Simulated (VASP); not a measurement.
Crystal: La2O.

```
CELL_PARAMETERS angstrom
0.00000 2.56173 7.40419
1.76893 0.00000 7.40419
1.76893 2.56173 0.00000
ATOMIC_POSITIONS crystal
La 0.33141 0.33141 0.66859
La 0.66859 0.66859 0.33141
O 0.00000 0.00000 0.00000
```

The cell was generated, and may not be a known phase.

```yaml
Program: VASP 6.6.1
Task: relaxation of cell and atoms
Functional: PBE
Potentials_or_basis: VASP PAW PBE potentials, release 64 (La, O)
Cutoff: 600 eV
k_mesh: 7 × 7 × 7
Occupations: gaussian, width 0.2 eV
Spin: no spin polarisation
```

At the start: pressure 2.6 GPa; volume 22.37 Å³/atom.

Q: How do energy, volume and symmetry change on relaxing?

A: Over 12 steps the energy falls by 1630.3 meV/atom and the volume is 23.58 Å³/atom (+5.4 %); space group Fmmm (No. 69, to 0.1 Å) before and after.

Step by step:
| step | energy change (eV) | largest force (eV/Å) | pressure (GPa) | volume (Å³) |
| --- | --- | --- | --- | --- |
| 1 | 0.0000 | 3.4519 | 2.64 | 67.10 |
| 2 | -4.0294 | 2.9217 | -2.20 | 68.22 |
| 3 | -4.2373 | 2.3621 | -0.61 | 67.73 |
| 4 | -4.2373 | 2.1600 | 0.01 | 67.53 |
| 5 | -4.7168 | 1.0488 | 4.62 | 67.95 |
| 6 | -4.7363 | 0.5762 | 3.45 | 67.92 |
| 7 | -4.8769 | 0.0618 | -1.57 | 72.94 |
| 8 | -4.8808 | 0.1521 | -0.94 | 72.17 |
| 9 | -4.8889 | 0.1814 | 0.09 | 70.89 |
| 10 | -4.8889 | 0.1821 | 0.15 | 70.82 |
| 11 | -4.8909 | 0.0178 | -0.16 | 70.75 |
| 12 | -4.8909 | 0.0111 | -0.17 | 70.75 |

Final structure:
```
La O
1.0
     0.00000    3.32621    6.04985
     1.75781    0.00000    6.04985
     1.75781    3.32621    0.00000
La O
2 1
Direct
  0.35602 0.35602 0.64398
  0.64398 0.64398 0.35602
  0.00000 0.00000 0.00000
```

Caveat: a cell axis changed by over 15 % at a fixed basis, so the end point is rough.

Run time: the PBE cell relaxation behind this (3 atoms in its input) needed 39 min (wall time) on one MPI rank of Intel Xeon Platinum 8488C (Sapphire Rapids). The command was `mpirun -np 1 vasp_std > vasp.out`. The host was shared with other jobs.
